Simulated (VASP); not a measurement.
Wanted: the native input for a VASP 6.6.1 run.

```yaml
Task: relaxation of cell and atoms
Functional: PBEsol
Potentials_or_basis: VASP PAW PBE potentials, release 64 (Sb)
Cutoff: 500 eV
k_mesh: 16 × 16 × 16
Occupations: fermi-dirac, width 0.15 eV
Spin: no spin polarisation
Dipole_correction: no
Further_INCAR_settings: ALGO = Normal; EDIFF = 1e-07; IBRION = 2; EDIFFG = -0.001; NSW = 80; ISIF = 3
```

The structure of Sb lies in POSCAR:

```
Sb
1.0
    3.0617437794      0.0000000000      0.0000000000
    0.0000000000      3.0617437794      0.0000000000
    0.0000000000      0.0000000000      3.0617437794
Sb
1
Direct
    0.0000000000      0.0000000000      0.0000000000
```

This isn't the form of Sb at room conditions, which is rhombohedral.

One way to write it, as run:

INCAR

```
SYSTEM = Sb
ALGO = Normal
EDIFF = 1E-7
EDIFFG = -0.001
ENCUT = 500
GGA = PS
GGA_COMPAT = .False.
IBRION = 2
ISIF = 3
ISMEAR = -1
LASPH = .True.
LCHARG = .False.
LREAL = .False.
LWAVE = .False.
NELM = 120
NELMIN = 4
NSW = 80
PREC = Accurate
SIGMA = 0.15
```

KPOINTS

```
k-points
0
Gamma
  16 16 16
  0 0 0
```

Potentials or basis: VASP PAW PBE potentials, release 64 (Sb).

Run with:

```console
$ cat potpaw_PBE.64/Sb/POTCAR > POTCAR
$ mpirun -np 1 vasp_std > vasp.out
```

It gave:

```
Relaxed volume                        : 28.76 Å³/atom
Relaxed cell                          : a = 3.064 Å, b = 3.064 Å, c = 3.064 Å, α = 90.00°, β = 90.00°, γ = 90.00°
Space group after relaxing (to 0.1 Å) : Pm-3m (No. 221)
Energy gained by relaxing             : 0.0 meV/atom
Ionic steps                           : 3
Pressure after relaxing               : 0.0 GPa
Band gap on the k mesh                : zero (an odd number of electrons rules out a gap without spin polarisation)
```

Caveat: the PAW data sets were made with another functional, which shifts forces and pressure a little; spin-orbit coupling is left out, which moves the levels of the heavy elements; an odd number of electrons without spin polarisation forces a metal; a magnetic or distorted state may lie lower.

Wall time 13 s on 1 thread of Intel Xeon 8481C, with other jobs on the host, peak memory 0.16 GiB.
